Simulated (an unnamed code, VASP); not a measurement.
**Pt in VASP and in the unnamed code**

File POSCAR:

```
Pt
1.0
    2.7606656158      0.0000000000      0.0000000000
   -1.3803328079      2.3908065546      0.0000000000
    0.0000000000      0.0000000000      4.9119373500
Pt
2
Direct
    0.6666666667      0.3333333333      0.7500000000
    0.3333333333      0.6666666667      0.2500000000
```

File INCAR.step1:

```
SYSTEM = Pt
PREC = Accurate
ENCUT = 520
ISMEAR = 0
SIGMA = 0.15
LREAL = .False.
LASPH = .True.
NELM = 60
NBANDS = 17
GGA = PE
ALGO = Normal
EDIFF = 1E-4
LWAVE = .True.
LCHARG = .False.
```

The input INCAR.step2:

```
SYSTEM = Pt
PREC = Accurate
ENCUT = 520
EDIFF = 1E-6
ISMEAR = 0
SIGMA = 0.15
LREAL = .False.
LASPH = .True.
NELM = 60
ALGO = Normal
ISIF = 2
LWAVE = .False.
LCHARG = .False.
METAGGA = R2SCAN
LMIXTAU = .True.
NBANDS = 17
ISTART = 1
```

KPOINTS

```
regular mesh
0
Gamma
  18 18 10
  0 0 0
```

Input for the unnamed code:

```yaml
crystal:
  lattice:
    - [2.7606656158, 0.0, 0.0]
    - [-1.3803328079, 2.3908065546, 0.0]
    - [0.0, 0.0, 4.91193735]
  atoms:
    - { symbol: Pt, position: [0.6666666667, 0.3333333333, 0.75] }
    - { symbol: Pt, position: [0.3333333333, 0.6666666667, 0.25] }
basis:
  ecutwfc: 500
kpoints:
  mp_grid: { grid: [18, 18, 10] }
hamiltonian:
  xc: r2scan
scf:
  occupations: { method: gaussian, width: 0.15 }
output:
  forces: true
  stress: true
  eigenvalues: true
```

Change from the starting cell: strain +0.000 along x and y, +0.025 along z, atoms carried along.

Alike in both runs: task single point; functional r2SCAN; k mesh 18 × 18 × 10; occupations gaussian, width 0.15 eV; no spin polarisation.

```csv
,VASP,unnamed code
version,VASP 6.6.1,unnamed code
potentials or method,"VASP PAW PBE potentials, release 64 (Pt)","scalar-relativistic, plane waves, PAW"
plane-wave cutoff (eV),520,500
valence electrons in the cell,20,36
```

VASP gave:

| Item | Value |
| --- | --- |
| gap on the k mesh at the Fermi level (eV) | none |
| pressure (GPa) | -10.6 |
| traceless stress, the component that is largest in VASP (GPa) | -1.40 |

Task: Which values does the unnamed code return?

Result: gap on the k mesh at the Fermi level (eV): none; pressure (GPa): -11.0; traceless stress, the component that is largest in VASP (GPa): -1.14.

VASP's potentials were made for PBE, not for r2SCAN. A gap of «none» marks a metal or a gap that the smearing closes. VASP's potentials hold 20 valence electrons a cell and the unnamed code's 36, so a difference there can come from the potentials and not from the codes.

Spin-orbit coupling is off throughout.

How long it took:

- unnamed code: 28 s of wall time on 1 thread of an Intel Xeon at 2.5 GHz (Skylake/Cascade Lake), started by `dft run input.yaml --threads 1 --pin off --max-ram 2560MiB --backend cpu --events-out ev --progress --plain --runs-dir out`.

Each time is that of a single run on a shared host, so it is rough. A run may also have computed things that aren't shown. The unnamed code was a development build. These times show the scale of the cost.
